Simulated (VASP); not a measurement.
# Se (Fd-3m) in VASP: a series of runs

Se is run at these levels: r2SCAN; tasks: single point.

All numbers are computed with VASP 6.6.1; they aren't measurements. Logs are shortened: lines on timing, memory, paths and dates and some standing lists are left out, and cuts for length are marked.

## (1) The cell of the first run

Symmetry: Fd-3m, No. 227, cubic system. Conventional cell: a = 6.290 Å, b = 6.290 Å, c = 6.290 Å, α = 90.00°, β = 90.00°, γ = 90.00°. Within 3.6 Å of Se (site symmetry -43m) lie 4 Se at 2.72 Å.

This isn't the form of Se at room conditions, which is trigonal, of chains.

## (2) Single point, r2SCAN

Input file POSCAR:

```
Se
1.0
    0.0000000000      3.1450534959      3.1450534959
    3.1450534959      0.0000000000      3.1450534959
    3.1450534959      3.1450534959      0.0000000000
Se
2
Direct
    0.1250000000      0.1250000000      0.1250000000
    0.8750000000      0.8750000000      0.8750000000
```

Input file INCAR.step1:

```
SYSTEM = Se
PREC = Accurate ; ENCUT = 520
ISMEAR = -1 ; SIGMA = 0.1
LREAL = .FALSE. ; LASPH = .TRUE.
NELM = 80 ; NBANDS = 13
GGA = PE ; ALGO = Normal
EDIFF = 1E-4 ; LWAVE = .TRUE.
LCHARG = .FALSE.
```

Input file INCAR.step2:

```
SYSTEM = Se
PREC = Accurate ; ENCUT = 520
EDIFF = 1E-6 ; ISMEAR = -1
SIGMA = 0.1 ; LREAL = .FALSE.
LASPH = .TRUE. ; NELM = 80
ALGO = Normal ; ISIF = 2
LWAVE = .FALSE. ; LCHARG = .FALSE.
METAGGA = R2SCAN ; LMIXTAU = .TRUE.
NBANDS = 13 ; ISTART = 1
```

Input file KPOINTS:

```
Automatic mesh
0
G
  9 9 9
  0 0 0
```

Potentials or basis: VASP PAW PBE potentials, release 64 (Se).

Launch:

```console
> cat potpaw_PBE.64/Se/POTCAR > POTCAR
> cp INCAR.step1 INCAR
> mpirun -np 1 vasp_std > vasp.out
> cp INCAR.step2 INCAR
> mpirun -np 1 vasp_std > vasp.out
```

OUTCAR:

```text
SYSTEM = Se
   PREC = Accurate
   ENCUT = 520
   EDIFF = 1E-6
   ISMEAR = -1
   LREAL = .FALSE.
   LASPH = .TRUE.
   NELM = 80
   ISIF = 2
   METAGGA = R2SCAN
   ISTART = 1

 ion  position               nearest neighbor table
   1  0.125  0.125  0.125-   2 2.72   2 2.72   2 2.72   2 2.72
   2  0.875  0.875  0.875-   1 2.72   1 2.72   1 2.72   1 2.72

  LATTYP: Found a face centered cubic cell.
 ALAT       =     6.2901069918

  Lattice vectors:

 A1 = (   0.0000000000,   3.1450534959,   3.1450534959)
 A2 = (   3.1450534959,   0.0000000000,   3.1450534959)
 A3 = (   3.1450534959,   3.1450534959,   0.0000000000)

Analysis of symmetry for initial positions (statically):
=====================================================================
 Subroutine PRICEL returns:
 Original cell was already a primitive cell.

 Routine SETGRP: Setting up the symmetry group for a
 face centered cubic supercell.

 Subroutine GETGRP returns: Found 48 space group operations
 (whereof 12 operations were pure point group operations)
 out of a pool of 48 trial point group operations.

The static configuration has the point symmetry D_3d.
 The point group associated with its full space group is O_h .

Analysis of symmetry for dynamics (positions and initial velocities):
=====================================================================
 Subroutine PRICEL returns:
 Original cell was already a primitive cell.

 Routine SETGRP: Setting up the symmetry group for a
 face centered cubic supercell.

 Subroutine GETGRP returns: Found 48 space group operations
 (whereof 12 operations were pure point group operations)
 out of a pool of 48 trial point group operations.

The dynamic configuration has the point symmetry D_3d.
 The point group associated with its full space group is O_h .

 Subroutine INISYM returns: Found 48 space group operations
 (whereof 12 operations are pure point group operations),
 and found     1 'primitive' translations

----------------------------------------------------------------------------------------

                                     Primitive cell

  volume of cell :      62.2177

  direct lattice vectors                    reciprocal lattice vectors
     0.000000000  3.145053496  3.145053496    -0.158979808  0.158979808  0.158979808
     3.145053496  0.000000000  3.145053496     0.158979808 -0.158979808  0.158979808
     3.145053496  3.145053496  0.000000000     0.158979808  0.158979808 -0.158979808

  length of vectors
     4.447777308  4.447777308  4.447777308     0.275361104  0.275361104  0.275361104

  position of ions in fractional coordinates (direct lattice)
     0.125000000  0.125000000  0.125000000
     0.875000000  0.875000000  0.875000000

  ion indices of the primitive-cell ions
   primitive index   ion index
                 1           1
                 2           2

----------------------------------------------------------------------------------------

 KPOINTS: Automatic mesh

Automatic generation of k-mesh.
 Grid dimensions read from file:
 generate k-points for:    9    9    9

 Generating k-lattice:

  Cartesian coordinates                     Fractional coordinates (reciprocal lattice)
    -0.017664423  0.017664423  0.017664423     0.111111111  0.000000000  0.000000000
     0.017664423 -0.017664423  0.017664423     0.000000000  0.111111111  0.000000000
     0.017664423  0.017664423 -0.017664423     0.000000000  0.000000000  0.111111111

  Length of vectors
     0.030595678  0.030595678  0.030595678

  Shift w.r.t. Gamma in fractional coordinates (k-lattice)
     0.000000000  0.000000000  0.000000000

 Subroutine IBZKPT returns following result:
 ===========================================

 Found     35 irreducible k-points:

 Following reciprocal coordinates:
            Coordinates               Weight
  0.000000  0.000000  0.000000      1.000000
  0.111111  0.000000  0.000000      8.000000
  0.222222  0.000000  0.000000      8.000000
  0.333333  0.000000  0.000000      8.000000
  0.444444  0.000000  0.000000      8.000000
  0.111111  0.111111  0.000000      6.000000
[... 16 lines left out ...]
 -0.333333  0.333333  0.000000     12.000000
  0.444444  0.444444  0.000000      6.000000
 [... further k-points ...]
   k-points           NKPTS =     35   k-points in BZ     NKDIM =     35   number of bands    NBANDS=     13
   number of dos      NEDOS =    301   number of ions     NIONS =      2
   total plane-waves  NPLWV =  46656
   dimension x,y,z NGX =    36 NGY =   36 NGZ =   36
   dimension x,y,z NGXF=    72 NGYF=   72 NGZF=   72
   ions per type =               2
   NGX,Y,Z   is equivalent  to a cutoff of  13.46, 13.46, 13.46 a.u.
   NGXF,Y,Z  is equivalent  to a cutoff of  26.91, 26.91, 26.91 a.u.
 SYSTEM =  Se
   PREC   = accura    normal or accurate (medium, high low for compatibility)
   ISTART =      1    job   : 0-new  1-cont  2-samecut
   ICHARG =      0    charge: 1-file 2-atom 10-const
   ISPIN  =      1    spin polarized calculation?
   LNONCOLLINEAR =      F non collinear calculations
   LSORBIT =      F    spin-orbit coupling
   LASPH  =      T    aspherical Exc in radial PAW
   ENCUT  =  520.0 eV  38.22 Ry    6.18 a.u.   8.27  8.27  8.27*2*pi/ulx,y,z
   NELM   =     80;   NELMIN=  2; NELMDL=  0     # of ELM steps
   EDIFF  = 0.1E-05   stopping-criterion for ELM
   LREAL  =      F    real-space projection
   EDIFFG = 0.1E-04   stopping-criterion for IOM
   NSW    =      0    number of steps for IOM
   IBRION =     -1    ionic relax: 0-MD 1-quasi-New 2-CG
   NFREE  =      0    steps in history (QN), initial steepest desc. (CG)
   ISIF   =      2    stress and relaxation
   ISYM   =      2    0-nonsym 1-usesym 2-fastsym
   POTIM  = 0.5000    time-step for ionic-motion
   TEBEG  =    0.0;   TEEND  =   0.0 temperature during run
   PSTRESS=    0.0 pullay stress
   NELECT =      12.0000    total number of electrons
   NUPDOWN=      -1.0000    fix difference up-down
   EMIN   =  10.00;   EMAX   =-10.00  energy-range for DOS
   EFERMI =   0.00;   METHOD = LEGACY
   ISMEAR =    -1;   SIGMA  =   0.10  broadening in eV -4-tet -1-fermi 0-gaus
   EFERMI_NEDOS =   21; number of points for ismear=-14 and -15
   IALGO  =     38    algorithm
   IMIX   =      4    mixing-type and parameters
     AMIX     =   0.40;   BMIX     =  1.00
     AMIX_MAG =   1.60;   BMIX_MAG =  1.00
  volume/ion in A,a.u.               =      31.11       209.93
  Fermi-wavevector in a.u.,A,eV,Ry     =   0.945868  1.787431 12.172674  0.894666
  Thomas-Fermi vector in A             =   2.073811
   LORBIT       =      0    0 simple, 1 ext, 2 COOP (PROOUT), +10 PAW based schemes
   METAGGA = R2SCAN    functional components
   LHFCALC =     F    Hartree Fock is set to
   AEXX    =    0.0000 exact exchange contribution
   IVDW    =     0    specifies the selected vdW correction
   LEPSILON=     F    determine dielectric tensor
   LRPA    =     F    only Hartree local field effects (RPA)
 non-spin polarized calculation
  energy-cutoff  :      520.00
  volume of cell :       62.22
 maximum number of plane-waves:      1695
 NGX is ok and might be reduce to    36

 number of electron      12.0000000 magnetization

 Free energy of the ion-electron system (eV)
  ---------------------------------------------------
  ext. energy  EPLUGINS =         0.00000000
  ---------------------------------------------------
  free energy    TOTEN  =       -27.31098589 eV

  energy without entropy =      -27.25455928  energy(sigma->0) =      -27.28277258

 E-fermi :   1.9787     XC(G=0):  -8.7163

 val. band max:        1.9426709955   @ k =  -0.1111   0.1111   0.0000
 cond. band min:       2.0102058904   @ k =   0.2222   0.1111   0.0000
 fundamental gap:      0.0675348950
 Fermi energy:         1.9786946150

 k-point     1 :       0.0000    0.0000    0.0000
  band No.  band energies     occupation
      1     -14.0997      2.00000
      2      -8.5476      2.00000
      3      -1.6931      2.00000
      4      -1.6931      2.00000
      5      -1.6931      2.00000
      6       1.1544      1.99947
      7       1.1544      1.99947
      8       1.1544      1.99947
      9       6.7191      0.00000
     10      10.1261      0.00000
     11      10.1261      0.00000
     12      12.0481      0.00000
     13      12.0481      0.00000

 k-point     2 :       0.1111    0.0000    0.0000
  band No.  band energies     occupation
      1     -14.0131      2.00000
      2      -8.7744      2.00000
      3      -1.8094      2.00000
      4      -1.8094      2.00000
      5      -1.7350      2.00000
      6       1.3289      1.99699
      7       1.3289      1.99699
      8       1.3327      1.99687
      9       7.1173      0.00000
     10       9.7728      0.00000
     11       9.7728      0.00000
     12      11.6508      0.00000
     13      12.8193      0.00000

 k-point     3 :       0.2222    0.0000    0.0000
  band No.  band energies     occupation
      1     -13.7665      2.00000
      2      -9.3459      2.00000
      3      -2.0570      2.00000
      4      -2.0570      2.00000
      5      -1.9042      2.00000
      6       1.7129      1.86896
      7       1.7129      1.86896
      8       1.9410      1.18636
      9       7.9727      0.00000
     10       9.4669      0.00000
     11       9.4669      0.00000
     12      11.2068      0.00000
     13      14.2849      0.00000
[... 305 lines left out ...]
 k-point    23 :      -0.3333    0.3333    0.0000
  band No.  band energies     occupation
      1     -12.5104      2.00000
      2     -11.2871      2.00000
      3      -3.7183      2.00000
      4      -2.8483      2.00000
      5      -0.4017      2.00000
      6       1.7978      1.71857
      7       3.2616      0.00001
      8       3.5402      0.00000
      9       7.5745      0.00000
     10       9.7573      0.00000
     11       9.8298      0.00000
     12      13.4926      0.00000
     13      14.5207      0.00000

 k-point    24 :       0.4444    0.4444    0.0000
  band No.  band energies     occupation
      1     -12.3512      2.00000
      2     -11.4769      2.00000
      3      -3.2066      2.00000
      4      -3.2066      2.00000
      5      -0.0696      2.00000
      6       0.0210      2.00000
      7       4.1642      0.00000
      8       4.1642      0.00000
      9       8.0442      0.00000
     10       9.1168      0.00000
     11      12.4454      0.00000
     12      12.4454      0.00000
     13      13.0429      0.00000

 [... further k-points ...]

------------------------ aborting loop because EDIFF is reached ----------------------------------------

  FORCE on cell =-STRESS in cart. coord.  units (eV):
  Direction    XX          YY          ZZ          XY          YZ          ZX
  --------------------------------------------------------------------------------------
  -------------------------------------------------------------------------------------
  Total       -0.0171740     -0.0171740     -0.0171740      0.0000000      0.0000000      0.0000000
  in kB       -0.4422510     -0.4422510     -0.4422510      0.0000000      0.0000000      0.0000000
  external PRESSURE =      -0.4422510 kB  Pullay stress =       0.0000000 kB

 VOLUME and BASIS-vectors are now :
 -----------------------------------------------------------------------------
  energy-cutoff  :      520.00
  volume of cell :       62.22
      direct lattice vectors                 reciprocal lattice vectors
     0.000000000  3.145053496  3.145053496    -0.158979808  0.158979808  0.158979808
     3.145053496  0.000000000  3.145053496     0.158979808 -0.158979808  0.158979808
     3.145053496  3.145053496  0.000000000     0.158979808  0.158979808 -0.158979808

 POSITION                                       TOTAL-FORCE (eV/Angst)
 -----------------------------------------------------------------------------------
      0.78626      0.78626      0.78626         0.000000     -0.000000      0.000000
      5.50384      5.50384      5.50384        -0.000000      0.000000     -0.000000
 -----------------------------------------------------------------------------------
    total drift:                               -0.000000      0.000000      0.000000

  FREE ENERGIE OF THE ION-ELECTRON SYSTEM (eV)
  ---------------------------------------------------
  free  energy   TOTEN  =       -27.3109858904 eV

  energy  without entropy=      -27.2545592789  energy(sigma->0) =      -27.28277258
```

Wall time 41 s (1 thread of Intel Xeon 6975P-C (Granite Rapids), shared host); peak memory 0.21 GiB.

What came out:

```yaml
Free_energy: -27.3110 eV
Pressure: 0.0 GPa
Band_gap_on_the_k_mesh: zero (bands 6 and 7 overlap by 1.11 eV)
```

Levels at points of the mesh, in eV from the Fermi level:
```csv
k point,band 4,band 5,band 6,band 7,band 8,band 9
"(0.00, 0.00, 0.00)",-3.67,-3.67,-0.82,-0.82,-0.82,4.74
```

Caveat: the PAW data sets were made with another functional, which shifts forces and pressure a little.

(Part 1 of 2 ends here.)

The gap in the log of VASP goes by the Fermi energy; the results here count the filled bands.